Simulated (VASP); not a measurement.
SnO2, a slab with vacuum:

```
CELL_PARAMETERS angstrom
3.03148 0.00000 0.00000
-1.51574 2.62534 0.00000
0.00000 0.00000 28.88642
ATOMIC_POSITIONS crystal
Sn 0.33333 0.66667 0.31157
O 0.66667 0.33333 0.35349
O 0.66667 0.33333 0.26964
```

This cell differs from its parent crystal: strain -1.0%.

Base run:

* Program: VASP 6.6.1
* Functional: r2SCAN
* Potentials or basis: VASP PAW PBE potentials, release 64 (Sn_d, O)
* Cutoff: 520 eV
* k mesh: 12 × 12 × 1
* Occupations: gaussian, width 0.01 eV
* Spin: no spin polarisation

Its results: band gap on the k mesh 1.18 eV, indirect (least direct gap 1.95 eV); largest force 0.117 eV/Å.

Task: The run is repeated on the same cell with these changes: functional from r2SCAN to PBE; occupations from gaussian, width 0.01 eV to fermi-dirac, width 0.02 eV. What comes out?

Result: Band gap on the k mesh 0.77 eV, indirect (least direct gap 1.54 eV); largest force 0.736 eV/Å.

Caveats: spin-orbit coupling is left out, which moves the levels of the heavy elements; the PAW data sets were made with another functional, which shifts forces and pressure a little (some runs).

A k mesh can miss the band edges.

Wall times with 3 atoms in the input: PBE single point, 52 s; r2SCAN single point, 3.9 min. They ran on one MPI rank of Intel Xeon 6975P-C (Granite Rapids). Launch command: `mpirun -np 1 vasp_std > vasp.out`. Each time covers all that its run computed. The hosts were shared with other jobs.
